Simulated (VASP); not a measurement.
Cu: single point with PBE

System: Cu.

```xyz
1
Lattice="3.7021 0.0000 0.0000 0.0000 3.7021 0.0000 0.0000 0.0000 3.7021" Properties=species:S:1:pos:R:3 pbc="T T T"
Cu    0.0000    0.0000    0.0000
```

* Program: VASP 6.6.1
* Task: single point
* Functional: PBE
* Potentials or basis: VASP PAW PBE potentials, release 64 (Cu)
* Cutoff: 520 eV
* k mesh: 8 × 8 × 8
* Occupations: gaussian, width 0.1 eV
* Spin: collinear spin
* Starting moments: [1.0] μB

| Item | Value |
| --- | --- |
| Pressure | -4.7 GPa |
| Net moment | 0.00 μB per cell |
| Valence electrons inside the program's atomic spheres | Cu 9.69 |

Levels at points of the mesh, in eV from the Fermi level:
Spin up:
```tsv
k point	band 1	band 2	band 3	band 4	band 5	band 6	band 7	band 8	band 9	band 10
(0.00, 0.00, 0.00)	-2.42	-1.05	-1.05	-0.74	-0.74	-0.74	8.18	8.18	8.18	9.99
(0.50, 0.00, 0.00)	-1.24	-1.02	-0.83	-0.83	-0.73	-0.05	1.60	9.70	9.70	12.42
(0.50, 0.50, 0.00)	-1.02	-1.01	-0.81	-0.81	-0.67	1.53	3.38	3.38	6.34	11.12
(0.50, 0.50, 0.50)	-0.97	-0.97	-0.97	-0.67	-0.67	3.34	5.01	5.01	5.01	8.55
```
Spin down:
```tsv
k point	band 2	band 3	band 4	band 5	band 6	band 7	band 8	band 9
(0.00, 0.00, 0.00)	-1.05	-1.05	-0.74	-0.74	-0.74	8.18	8.18	8.18
(0.50, 0.00, 0.00)	-1.02	-0.83	-0.83	-0.73	-0.05	1.60	9.70	9.70
(0.50, 0.50, 0.00)	-1.01	-0.81	-0.81	-0.67	1.53	3.38	3.38	6.33
(0.50, 0.50, 0.50)	-0.97	-0.97	-0.67	-0.67	3.34	5.01	5.01	5.01
```

Wall time 45 s on 1 thread of Intel(R) Xeon(R) Platinum 8259CL CPU @ 2.50GHz (Skylake/Cascade Lake), with other jobs on the host, peak memory 0.19 GiB.
